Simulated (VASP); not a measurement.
**Mg3ZrN2: single point with PBE**

The system is Mg3ZrN2.

```
Mg Zr N
1.0
     3.73313    0.00000    0.00000
     0.00000    3.73313    0.00000
     0.00000    0.00000    6.40308
Mg Zr N
3 1 2
Direct
  0.50000 0.50000 0.23877
  0.50000 0.50000 0.76123
  0.00000 0.00000 0.50000
  0.00000 0.00000 0.00000
  0.00000 0.50000 0.67993
  0.50000 0.00000 0.32007
```

The cell was generated, and may not be a known phase.

```yaml
Program: VASP 6.6.1
Task: single point
Functional: PBE
Potentials_or_basis: VASP PAW PBE potentials, release 64 (Mg, Zr_sv, N)
Cutoff: 600 eV
k_mesh: 4 × 4 × 3
Occupations: gaussian, width 0.2 eV
Spin: no spin polarisation
Dipole_correction: no
Further_INCAR_settings: ALGO = Normal; EDIFF = 1e-06; NBANDS = 23
```

| Item | Value |
| --- | --- |
| Pressure | 0.1 GPa |
| Largest force | 0.093 eV/Å |
| Band gap on the k mesh | zero (bands 14 and 15 overlap by 0.54 eV) |

Forces in eV/Å, atoms in the order of the input:
```
Mg   0.000  0.000 -0.039
Mg   0.000  0.000  0.039
Mg   0.000  0.000  0.000
Zr   0.000  0.000  0.000
N    0.000  0.000 -0.093
N    0.000  0.000  0.093
```

Stress tensor (GPa, compression positive):
```
-0.02  0.00  0.00
 0.00 -0.02  0.00
 0.00  0.00  0.32
```

Levels at points of the mesh, in eV from the Fermi level:
```tsv
k point	band 10	band 11	band 12	band 13	band 14	band 15	band 16	band 17	band 18	band 19
(0.00, 0.00, 0.00)	-2.40	-2.40	-2.34	-2.32	-1.07	0.07	2.17	2.41	2.41	3.26
(0.50, 0.00, 0.00)	-2.90	-2.43	-2.32	-0.26	0.02	0.94	1.84	2.05	2.16	3.80
(0.50, 0.50, 0.00)	-2.93	-2.93	-2.88	-1.45	-0.22	-0.22	2.69	3.31	3.31	3.33
```

Wall time 66 s on 1 thread of Intel Xeon 8481C, on a shared host, peak memory 0.22 GiB.

Caveat: the k points lie up to 0.42 Å⁻¹ apart, too coarse for converged energies and pressures of a metal.
